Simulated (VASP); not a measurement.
# K (Im-3m) in VASP: relaxation of cell and atoms with PBEsol

Aim: the relaxation of cell and atoms of K with PBEsol.

Everything below comes from runs of VASP 6.6.1. Logs are shortened: lines on timing, memory, paths and dates and some standing lists are left out, and cuts for length are marked.

**1. The cell of the first run**

It takes space group Im-3m (No. 229, cubic). Conventional cell: a = 5.236 Å, b = 5.236 Å, c = 5.236 Å, α = 90.00°, β = 90.00°, γ = 90.00°.

**2. Relaxation of cell and atoms, PBEsol**

INCAR

```
  PREC = Accurate
  ENCUT = 500
  EDIFF = 1E-7
  ISMEAR = 0
  SIGMA = 0.1
  LREAL = F
  LASPH = T
  NELM = 120
  ALGO = Normal
  ISIF = 3
  LWAVE = F
  LCHARG = F
  GGA = PS
  IBRION = 2
  NSW = 100
  EDIFFG = -0.002
  GGA_COMPAT = F
  NELMIN = 4
```

KPOINTS

```
regular mesh
0
Gamma
  12 12 12
```

POSCAR

```
K
1.0
   -2.6180000000      2.6180000000      2.6180000000
    2.6180000000     -2.6180000000      2.6180000000
    2.6180000000      2.6180000000     -2.6180000000
K
1
Direct
    0.0000000000      0.0000000000      0.0000000000
```

Potentials or basis: VASP PAW PBE potentials, release 64 (K_sv).

Launch:

```bash
> cat potpaw_PBE.64/K_sv/POTCAR > POTCAR
> mpirun -np 1 vasp_std > vasp.out
```

OUTCAR:

```text
PREC = Accurate
   ENCUT = 500
   EDIFF = 1E-7
   ISMEAR = 0
   LREAL = F
   LASPH = T
   NELM = 120
   ISIF = 3
   GGA = PS
   IBRION = 2
   NSW = 100
   EDIFFG = -0.002
   NELMIN = 4

 ion  position               nearest neighbor table
   1  0.000  0.000  0.000-

  LATTYP: Found a body centered cubic cell.
 ALAT       =     5.2360000000

  Lattice vectors:

 A1 = (  -2.6180000000,   2.6180000000,   2.6180000000)
 A2 = (   2.6180000000,  -2.6180000000,   2.6180000000)
 A3 = (   2.6180000000,   2.6180000000,  -2.6180000000)

Analysis of symmetry for initial positions (statically):
=====================================================================
 Subroutine PRICEL returns:
 Original cell was already a primitive cell.

 Routine SETGRP: Setting up the symmetry group for a
 body centered cubic supercell.

 Subroutine GETGRP returns: Found 48 space group operations
 (whereof 48 operations were pure point group operations)
 out of a pool of 48 trial point group operations.

The static configuration has the point symmetry O_h .

Analysis of symmetry for dynamics (positions and initial velocities):
=====================================================================
 Subroutine PRICEL returns:
 Original cell was already a primitive cell.

 Routine SETGRP: Setting up the symmetry group for a
 body centered cubic supercell.

 Subroutine GETGRP returns: Found 48 space group operations
 (whereof 48 operations were pure point group operations)
 out of a pool of 48 trial point group operations.

The dynamic configuration has the point symmetry O_h .

 Subroutine INISYM returns: Found 48 space group operations
 (whereof 48 operations are pure point group operations),
 and found     1 'primitive' translations

----------------------------------------------------------------------------------------

                                     Primitive cell

  volume of cell :      71.7743

  direct lattice vectors                    reciprocal lattice vectors
    -2.618000000  2.618000000  2.618000000     0.000000000  0.190985485  0.190985485
     2.618000000 -2.618000000  2.618000000     0.190985485  0.000000000  0.190985485
     2.618000000  2.618000000 -2.618000000     0.190985485  0.190985485  0.000000000

  length of vectors
     4.534509014  4.534509014  4.534509014     0.270094263  0.270094263  0.270094263

  position of ions in fractional coordinates (direct lattice)
     0.000000000  0.000000000  0.000000000

  ion indices of the primitive-cell ions
   primitive index   ion index
                 1           1

----------------------------------------------------------------------------------------

 KPOINTS: regular mesh

Automatic generation of k-mesh.
 Grid dimensions read from file:
 generate k-points for:   12   12   12

 Generating k-lattice:

  Cartesian coordinates                     Fractional coordinates (reciprocal lattice)
     0.000000000  0.015915457  0.015915457     0.083333333  0.000000000  0.000000000
     0.015915457  0.000000000  0.015915457     0.000000000  0.083333333  0.000000000
     0.015915457  0.015915457  0.000000000     0.000000000  0.000000000  0.083333333

  Length of vectors
     0.022507855  0.022507855  0.022507855

  Shift w.r.t. Gamma in fractional coordinates (k-lattice)
     0.000000000  0.000000000  0.000000000

 Subroutine IBZKPT returns following result:
 ===========================================

 Found     72 irreducible k-points:

 Following reciprocal coordinates:
            Coordinates               Weight
  0.000000  0.000000  0.000000      1.000000
  0.083333  0.000000  0.000000     12.000000
  0.166667  0.000000  0.000000     12.000000
  0.250000  0.000000  0.000000     12.000000
  0.333333  0.000000  0.000000     12.000000
  0.416667  0.000000  0.000000     12.000000
[... 16 lines left out ...]
  0.333333  0.083333  0.083333     24.000000
  0.416667  0.083333  0.083333     12.000000
 [... further k-points ...]
   k-points           NKPTS =     72   k-points in BZ     NKDIM =     72   number of bands    NBANDS=      8
   number of dos      NEDOS =    301   number of ions     NIONS =      1
   total plane-waves  NPLWV =  46656
   dimension x,y,z NGX =    36 NGY =   36 NGZ =   36
   dimension x,y,z NGXF=    72 NGYF=   72 NGZF=   72
   ions per type =               1
   NGX,Y,Z   is equivalent  to a cutoff of  13.20, 13.20, 13.20 a.u.
   NGXF,Y,Z  is equivalent  to a cutoff of  26.40, 26.40, 26.40 a.u.
 SYSTEM =  unknown system
   PREC   = accura    normal or accurate (medium, high low for compatibility)
   ISTART =      0    job   : 0-new  1-cont  2-samecut
   ICHARG =      2    charge: 1-file 2-atom 10-const
   ISPIN  =      1    spin polarized calculation?
   LNONCOLLINEAR =      F non collinear calculations
   LSORBIT =      F    spin-orbit coupling
   LASPH  =      T    aspherical Exc in radial PAW
   ENCUT  =  500.0 eV  36.75 Ry    6.06 a.u.   8.27  8.27  8.27*2*pi/ulx,y,z
   NELM   =    120;   NELMIN=  4; NELMDL= -5     # of ELM steps
   EDIFF  = 0.1E-06   stopping-criterion for ELM
   LREAL  =      F    real-space projection
   EDIFFG = -.2E-02   stopping-criterion for IOM
   NSW    =    100    number of steps for IOM
   IBRION =      2    ionic relax: 0-MD 1-quasi-New 2-CG
   NFREE  =      1    steps in history (QN), initial steepest desc. (CG)
   ISIF   =      3    stress and relaxation
   ISYM   =      2    0-nonsym 1-usesym 2-fastsym
   POTIM  = 0.5000    time-step for ionic-motion
   TEBEG  =    0.0;   TEEND  =   0.0 temperature during run
   PSTRESS=    0.0 pullay stress
   NELECT =       9.0000    total number of electrons
   NUPDOWN=      -1.0000    fix difference up-down
   EMIN   =  10.00;   EMAX   =-10.00  energy-range for DOS
   EFERMI =   0.00;   METHOD = LEGACY
   ISMEAR =     0;   SIGMA  =   0.10  broadening in eV -4-tet -1-fermi 0-gaus
   EFERMI_NEDOS =   21; number of points for ismear=-14 and -15
   IALGO  =     38    algorithm
   IMIX   =      4    mixing-type and parameters
     AMIX     =   0.40;   BMIX     =  1.00
     AMIX_MAG =   1.60;   BMIX_MAG =  1.00
  volume/ion in A,a.u.               =      71.77       484.36
  Fermi-wavevector in a.u.,A,eV,Ry     =   0.819406  1.548454  9.135317  0.671427
  Thomas-Fermi vector in A             =   1.930206
   LORBIT       =      0    0 simple, 1 ext, 2 COOP (PROOUT), +10 PAW based schemes
   GGA     = PS    functional components
   LHFCALC =     F    Hartree Fock is set to
   AEXX    =    0.0000 exact exchange contribution
   IVDW    =     0    specifies the selected vdW correction
   LEPSILON=     F    determine dielectric tensor
   LRPA    =     F    only Hartree local field effects (RPA)
 conjugate gradient relaxation of ions
 non-spin polarized calculation
 Gauss-broadening in eV      SIGMA  =   0.10
  energy-cutoff  :      500.00
  volume of cell :       71.77
 maximum number of plane-waves:      1878
 NGX is ok and might be reduce to    36

--------------------------------------- Ionic step        1  -------------------------------------------

 number of electron       9.0000001 magnetization

 Free energy of the ion-electron system (eV)
  ---------------------------------------------------
  ext. energy  EPLUGINS =         0.00000000
  ---------------------------------------------------
  free energy    TOTEN  =        -1.13426169 eV

  energy without entropy =       -1.12939022  energy(sigma->0) =       -1.13182596

------------------------ aborting loop because EDIFF is reached ----------------------------------------

  FORCE on cell =-STRESS in cart. coord.  units (eV):
  Direction    XX          YY          ZZ          XY          YZ          ZX
  --------------------------------------------------------------------------------------
  -------------------------------------------------------------------------------------
  Total       -0.0233982     -0.0233982     -0.0233982     -0.0000000      0.0000000     -0.0000000
  in kB       -0.5223054     -0.5223054     -0.5223054     -0.0000000      0.0000000     -0.0000000
  external PRESSURE =      -0.5223054 kB  Pullay stress =       0.0000000 kB
[... 90 lines left out ...]
  energy  without entropy=       -1.1295631443  energy(sigma->0) =       -1.13199123

--------------------------------------- Ionic step        4  -------------------------------------------

 number of electron       9.0000000 magnetization

 Free energy of the ion-electron system (eV)
  ---------------------------------------------------
  ext. energy  EPLUGINS =         0.00000000
  ---------------------------------------------------
  free energy    TOTEN  =        -1.13443053 eV

  energy without entropy =       -1.12957944  energy(sigma->0) =       -1.13200499

 E-fermi :  -0.0973     XC(G=0):  -5.7935

 val. band max:       -0.1180924635   @ k =   0.2500   0.2500   0.0000
 cond. band min:      -0.0516379463   @ k =   0.3333   0.1667   0.0000
 fundamental gap:      0.0664545172
 Fermi energy:        -0.0972808514

 k-point     1 :       0.0000    0.0000    0.0000
  band No.  band energies     occupation
      1     -32.0526      2.00000
      2     -15.5594      2.00000
      3     -15.5594      2.00000
      4     -15.5594      2.00000
      5      -2.2974      2.00000
      6       4.2498      0.00000
      7       4.2498      0.00000
      8       4.2498      0.00000
[... 243 lines left out ...]
 k-point    24 :       0.4167    0.0833    0.0833
  band No.  band energies     occupation
      1     -32.0474      2.00000
      2     -15.6325      2.00000
      3     -15.5887      2.00000
      4     -15.5643      2.00000
      5       0.5383      0.00000
      6       0.7065      0.00000
      7       2.7036      0.00000
      8       4.6380      0.00000

 [... further k-points ...]

------------------------ aborting loop because EDIFF is reached ----------------------------------------

  FORCE on cell =-STRESS in cart. coord.  units (eV):
  Direction    XX          YY          ZZ          XY          YZ          ZX
  --------------------------------------------------------------------------------------
  -------------------------------------------------------------------------------------
  Total       -0.0000110     -0.0000110     -0.0000110      0.0000000      0.0000000     -0.0000000
  in kB       -0.0002501     -0.0002501     -0.0002501      0.0000000      0.0000000     -0.0000000
  external PRESSURE =      -0.0002501 kB  Pullay stress =       0.0000000 kB
[... 16 lines left out ...]
  FREE ENERGIE OF THE ION-ELECTRON SYSTEM (eV)
  ---------------------------------------------------
  free  energy   TOTEN  =        -1.1344305326 eV

  energy  without entropy=       -1.1295794425  energy(sigma->0) =       -1.13200499

 reached required accuracy - stopping structural energy minimisation
```

It took 2 min on 1 thread of Intel Xeon 8481C, shared host; peak memory 0.23 GiB.

Results:

- Free energy: -1.1344 eV
- Relaxed volume: 70.76 Å³/atom
- Relaxed cell: a = 4.513 Å, b = 4.513 Å, c = 4.513 Å, α = 109.47°, β = 109.47°, γ = 109.47°
- Space group after relaxing (to 0.1 Å): Im-3m (No. 229)
- Energy gained by relaxing: 0.2 meV/atom
- Ionic steps: 4
- Pressure after relaxing: 0.0 GPa
- Band gap on the k mesh: zero (an odd number of electrons rules out a gap without spin polarisation)

The path:
```
step  energy change (eV)  largest force (eV/Å)  pressure (GPa)  volume (Å³)
   1              0.0000                0.0000           -0.05        71.77
   2             -0.0001                0.0000           -0.04        71.53
   3             -0.0002                0.0000           -0.01        71.01
   4             -0.0002                0.0000            0.00        70.76
```

Final structure:
```
K
1.0
    -2.60563    2.60563    2.60563
     2.60563   -2.60563    2.60563
     2.60563    2.60563   -2.60563
K
1
Direct
  0.00000 0.00000 0.00000
```

Caveat: the PAW data sets were made with another functional, which shifts forces and pressure a little.

The gap in the log of VASP goes by the Fermi energy; the results here count the filled bands.